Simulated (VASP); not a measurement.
Write the native input for VASP 6.6.1 that does the following.

```yaml
Task: single point
Functional: PBE
Potentials_or_basis: VASP PAW PBE potentials, release 64 (Cu)
Cutoff: 520 eV
k_mesh: 12 × 12 × 12
Occupations: gaussian, width 0.15 eV
Spin: no spin polarisation
Dipole_correction: no
Further_INCAR_settings: ALGO = Fast; EDIFF = 1e-06; NBANDS = 54
```

The structure of Cu lies in POSCAR:

```
Cu
1.0
   -3.6150000000      3.6150000000      0.0000000000
   -3.6150000000      0.0000000000      3.6150000000
    0.0000000000      3.6150000000      3.6150000000
Cu
8
Direct
   -0.0663900415     -0.0663900415      0.0663900415
    0.5000000000      0.0000000000      0.0000000000
    0.0000000000      0.5000000000      0.0000000000
    0.0000000000      0.0000000000      0.5000000000
    0.5000000000      0.5000000000      0.0000000000
    0.5000000000      0.0000000000      0.5000000000
    0.0000000000      0.5000000000      0.5000000000
    0.5000000000      0.5000000000      0.5000000000
```

This cell differs from its parent crystal: atom 1 (Cu) moved +0.480 Å towards its neighbour atom 8 (Cu) at 3.615 Å.

One way to write it, as run:

INCAR

```
PREC = Accurate ; ENCUT = 520
EDIFF = 1E-6 ; ISMEAR = 0
SIGMA = 0.15 ; LREAL = False
LASPH = True ; NELM = 100
ALGO = Fast ; ISIF = 2
LWAVE = False ; LCHARG = True
GGA = PE ; LELF = True
LVHAR = True ; NBANDS = 54
```

KPOINTS

```
regular mesh
0
Gamma
  12 12 12
```

Potentials or basis: VASP PAW PBE potentials, release 64 (Cu).

Command:

```console
$ cat potpaw_PBE.64/Cu/POTCAR > POTCAR
$ mpirun -np 1 vasp_std > vasp.out
```

Results of the run:

- Pressure: 7.2 GPa
- Largest force: 3.903 eV/Å
- Band gap on the k mesh: zero (bands 44 and 45 overlap by 1.57 eV)

Caveat: the cell differs from its parent crystal (atom 1 (Cu) moved +0.480 Å towards its neighbour atom 8 (Cu) at 3.615 Å); the cell stands under pressure; forces of over 1 eV/Å act on the atoms, so gaps and moduli don't describe the material at rest.

It took 15 min on 1 thread of AMD EPYC 9R45 96-Core Processor (Zen 5), with other jobs on the host, peak memory 0.62 GiB.
